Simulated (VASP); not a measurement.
A run of VASP 6.6.1 is set up as follows.

INCAR

```
ALGO = Normal
EDIFF = 1E-6
EDIFFG = -0.005
ENCUT = 600
GGA = PS
IBRION = 2
ISIF = 3
ISMEAR = -1
LASPH = T
LCHARG = F
LREAL = F
LWAVE = F
NELM = 80
NSW = 100
PREC = Accurate
SIGMA = 0.03
```

Contents of KPOINTS:

```
k-points
0
Gamma
  13 13 13
```

POSCAR

```
MgMo
1.0
    1.4637585839     -0.8451014124      4.7816113741
    0.0000000000      1.6902028249      4.7816113741
   -1.4637585839     -0.8451014124      4.7816113741
Mg Mo
1 1
Direct
    0.0000000000      0.0000000000      0.0000000000
    0.5000000000      0.5000000000      0.5000000000
```

Potentials or basis: VASP PAW PBE potentials, release 64 (Mg, Mo_sv).

Command:

```sh
$ cat potpaw_PBE.64/Mg/POTCAR potpaw_PBE.64/Mo_sv/POTCAR > POTCAR
$ mpirun -np 1 vasp_std > vasp.out
```

(1) Predict the space group after relaxing (to 0.1 Å).

(2) Predict the band gap on the k mesh.

(3) What does it give for the relaxed volume?

## Answers

(1) R-3m (No. 166).

(2) zero (bands 8 and 9 overlap by 1.63 eV).

(3) 16.77 Å³/atom.

Caveat: the PAW data sets were made with another functional, which shifts forces and pressure a little.

Time and hardware: the PBEsol cell relaxation behind this (2 atoms in its input) needed 13 min of wall time on one MPI rank of Intel Xeon Platinum 8259CL (Skylake/Cascade Lake). The host was shared with other jobs.
